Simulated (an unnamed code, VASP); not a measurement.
Two plane-wave programs on SiC

```
Si C
1.0
    -3.05619    0.00000    0.00000
     0.00000    0.00000   -5.01617
     0.00000   -5.29347    0.00000
Si C
4 4
Direct
  0.47211 0.99540 0.16667
  0.03490 0.99540 0.66667
  0.96510 0.49540 0.33333
  0.52789 0.49540 0.83333
  0.46845 0.61960 0.16667
  0.02513 0.61960 0.66667
  0.97487 0.11960 0.33333
  0.53155 0.11960 0.83333
```

Change from the starting cell: mode 4 frozen in at -0.113 Å and mode 5 at +0.075 Å (largest displacements).

Alike in both runs: task single point; functional LDA; k mesh 10 × 6 × 6; occupations gaussian, width 0.05 eV; no spin polarisation.

|  | VASP | unnamed code |
| --- | --- | --- |
| version | VASP 6.6.1 | unnamed code |
| potentials or method | VASP PAW LDA potentials, release 64 (Si, C) | scalar-relativistic, plane waves, PAW |
| plane-wave cutoff (eV) | 600 | 520 |
| valence electrons in the cell | 32 | 32 |

|  | VASP | unnamed code | unnamed code less VASP |
| --- | --- | --- | --- |
| gap on the k mesh at the Fermi level (eV) | 2.10 | 2.11 | +0.014 |
| least direct gap on the mesh (eV) | 2.74 | 2.75 | +0.009 |
| pressure (GPa) | -0.1 | -0.3 | -0.25 |
| traceless stress, the component that is largest in VASP (GPa) | -0.40 | -0.40 | 0.000 |
| rms of the force components (eV/Å) | 0.293 | 0.294 | +0.0002 |

The unnamed code warns that its potentials were made for another functional, while VASP's fit it. LDA's correlation is that of Perdew and Zunger in VASP and of Perdew and Wang (1992) in the unnamed code. Atom by atom the forces differ by 0.000 eV/Å (rms over components).

Run times:

- unnamed code: 20 s of wall time on 2 threads of an Arm Neoverse V1, started by `dft run input.yaml --threads 2 --pin off --max-ram 4096MiB --backend cpu --events-out ev --progress --plain --runs-dir out`.

Each time is that of a single run on a host shared with other jobs, which can slow it. A time includes anything else that the run computed. The unnamed code was a development build.
